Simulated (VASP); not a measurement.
Here is a VASP 6.6.1 calculation.

The input INCAR:

```
ALGO = Normal
EDIFF = 1E-7
EDIFFG = -0.01
ENCUT = 600
GGA = PE
GGA_COMPAT = F
IBRION = 2
ISIF = 3
ISMEAR = 0
ISPIN = 2
KPAR = 4
LASPH = T
LCHARG = F
LMAXMIX = 4
LORBIT = 11
LREAL = F
LWAVE = F
MAGMOM = 0.3 0 0 0 0 0 0 0
NELM = 200
NELMIN = 4
NSW = 100
PREC = Accurate
SIGMA = 0.1
```

The input KPOINTS:

```
k-points
0
Gamma
  12 12 4
```

POSCAR

```
Ta3TiN4
1.0
    2.9427009000      0.0000000000      0.0000000000
   -1.4713504000      2.5484537000      0.0000000000
    0.0000000000      0.0000000000     11.3825828000
Ti Ta N
1 3 4
Direct
    0.0000000000      0.0000000000      0.5000000000
    0.0000000000      0.0000000000      0.0000000000
    0.0000000000      0.0000000000      0.2549560000
    0.0000000000      0.0000000000      0.7450440000
    0.6666667000      0.3333333000      0.8732760000
    0.6666667000      0.3333333000      0.1267240000
    0.6666667000      0.3333333000      0.3778760000
    0.6666667000      0.3333333000      0.6221240000
```

Potentials or basis: VASP PAW PBE potentials, release 64 (Ti_sv, Ta_pv, N).

Command:

```bash
$ cat potpaw_PBE.64/Ti_sv/POTCAR potpaw_PBE.64/Ta_pv/POTCAR potpaw_PBE.64/N/POTCAR > POTCAR
$ mpirun -np 4 vasp_std > vasp.out
```

(1) What does it give for the relaxed volume?

(2) Predict the net moment.

(3) Estimate the space group after relaxing (to 0.1 Å).

(4) Estimate the relaxed cell.

## Answers

(1) 10.69 Å³/atom.

(2) 0.00 μB per cell.

(3) P-6m2 (No. 187).

(4) a = 2.944 Å, b = 2.944 Å, c = 11.390 Å, α = 90.00°, β = 90.00°, γ = 120.00°.

A run of the PBE cell relaxation behind this (8 atoms in its input) took 3.1 min on 4 MPI ranks of Intel Xeon 6975P-C (Granite Rapids). The host was shared with other jobs, which can slow a run.
